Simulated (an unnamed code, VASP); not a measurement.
## One calculation of Cu, two programs

Contents of INCAR:

```
PREC = Accurate
ENCUT = 520
EDIFF = 1E-7
ISMEAR = 0
SIGMA = 0.15
LREAL = F
LASPH = T
NELM = 80
ALGO = Fast
ISIF = 2
LWAVE = F
LCHARG = F
NBANDS = 18
```

The input KPOINTS:

```
regular mesh
0
Gamma
  20 20 12
```

File POSCAR:

```
Cu
1.0
   -1.4273957350      1.4273957350      1.3410790631
    1.4273957350     -1.4273957350      1.3410790631
    2.8547914700      2.8547914700      0.0000000000
Cu
2
Direct
    0.1035349298     -0.1035349298      0.0000000000
    0.3964650702      0.6035349298      0.5000000000
```

Input for the unnamed code:

```yaml
crystal:
  lattice:
    - [-1.427395735, 1.427395735, 1.3410790631]
    - [1.427395735, -1.427395735, 1.3410790631]
    - [2.85479147, 2.85479147, 0.0]
  atoms:
    - { symbol: Cu, position: [0.1035349298, -0.1035349298, 0.0] }
    - { symbol: Cu, position: [0.3964650702, 0.6035349298, 0.5] }
basis:
  ecutwfc: 520.0
kpoints:
  mp_grid: { grid: [20, 20, 12] }
hamiltonian:
  xc: lda
  pseudopotentials: { kind: paw, paw: { folder: soft_1 } }
scf:
  occupations: { method: gaussian, width: 0.15 }
output:
  forces: true
  stress: true
  eigenvalues: true
  write_density: true
  write_potential: true
  elf: true
  volumetric_format: npy
```

Change from the starting cell: mode 1 frozen in at -0.418 Å and mode 5 at +0.000 Å (largest displacements).

Alike in both runs: task single point; functional LDA; k mesh 20 × 20 × 12; occupations gaussian, width 0.15 eV; no spin polarisation.

|  | VASP | unnamed code |
| --- | --- | --- |
| version | VASP 6.6.1 | unnamed code |
| potentials or method | VASP PAW LDA potentials, release 64 (Cu), cutoff 520 eV | scalar-relativistic, plane waves, PAW |
| valence electrons in the cell | 22 | 38 |

VASP gave:

```
gap on the k mesh at the Fermi level (eV)                     : none
pressure (GPa)                                                : 3.8
traceless stress, the component that is largest in VASP (GPa) : -10.56
rms of the force components (eV/Å)                            : 0.365
```

**Question.** Which values does the unnamed code return?

**Answer.** gap on the k mesh at the Fermi level (eV): none; pressure (GPa): 2.9; traceless stress, the component that is largest in VASP (GPa): -10.49; rms of the force components (eV/Å): 0.363.

LDA's correlation is that of Perdew and Zunger in VASP and of Perdew and Wang (1992) in the unnamed code. Atom by atom the forces differ by 0.002 eV/Å (rms over components). A gap of «none» marks a metal or a gap that the smearing closes. VASP's potentials hold 22 valence electrons a cell and the unnamed code's 38, so a difference there can come from the potentials and not from the codes.

Time and hardware:

- unnamed code: 26 s of wall time on 2 threads of an Arm Neoverse V1, started by `dft run input.yaml --threads 2 --pin off --max-ram 4096MiB --backend cpu --events-out ev --progress --plain --runs-dir out`.

Each run was timed once on a shared host, so it is rough. A run may also have computed things that aren't shown. The unnamed code was a development build.
